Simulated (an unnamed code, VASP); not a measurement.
**W: VASP beside the unnamed code**

INCAR

```
SYSTEM = W
  PREC = Accurate
  ENCUT = 520
  EDIFF = 1E-6
  ISMEAR = 1
  SIGMA = 0.6
  LREAL = .False.
  LASPH = .True.
  NELM = 60
  ALGO = Normal
  ISIF = 2
  LWAVE = .False.
  LCHARG = .False.
  NBANDS = 13
```

KPOINTS

```
regular mesh
0
Gamma
  14 14 14
  0 0 0
```

The input POSCAR:

```
W
1.0
   -1.5676867250      1.5676867250      1.5676867250
    1.5676867250     -1.5676867250      1.5676867250
    1.5676867250      1.5676867250     -1.5676867250
W
1
Direct
    0.0000000000      0.0000000000      0.0000000000
```

Input for the unnamed code:

```yaml
crystal:
  lattice:
    - [-1.567686725, 1.567686725, 1.567686725]
    - [1.567686725, -1.567686725, 1.567686725]
    - [1.567686725, 1.567686725, -1.567686725]
  atoms:
    - { symbol: W, position: [0.0, 0.0, 0.0] }
hamiltonian:
  xc: lda
  pseudopotentials:
    kind: paw
    paw:
      W: "pseudopotentials/W.paw"
basis:
  ecutwfc: 420
  fft_grid_basis: typed
kpoints:
  mp_grid: { grid: [14, 14, 14], shift: [0, 0, 0] }
magnetization:
  spin_polarized: false
scf:
  occupations: { method: methfessel_paxton, width: 0.6 }
  lower_state_search: "off"
output:
  stress: true
  write_density: true
  write_potential: true
  elf: true
  volumetric_format: npy
```

Alike in both runs: task single point; functional LDA; k mesh 14 × 14 × 14; occupations methfessel-paxton of order 1, width 0.6 eV; no spin polarisation.

|  | VASP | unnamed code |
| --- | --- | --- |
| version | VASP 6.6.1 | unnamed code |
| potentials or method | VASP PAW LDA potentials, release 64 (W_sv), cutoff 520 eV | plane waves (420 eV) with PAW, scalar-relativistic |
| valence electrons in the cell | 14 | 14 |

```tsv
	VASP	unnamed code	unnamed code less VASP
pressure (GPa)	1.9	0.0	-1.96
```

LDA's correlation is that of Perdew and Zunger in VASP and of Perdew and Wang (1992) in the unnamed code.

Spin-orbit coupling is off throughout.

How long it took:

- unnamed code: 0.73 s of wall time on 2 threads of an Arm Neoverse V2, started by `dft run input.yaml --threads 2 --pin off --max-ram 5120MiB --backend cpu --events-out ev --progress --plain --runs-dir out`.

Each run was timed once on a host shared with other jobs, which can slow it. A run may also have computed things that aren't shown. The unnamed code was a development build.
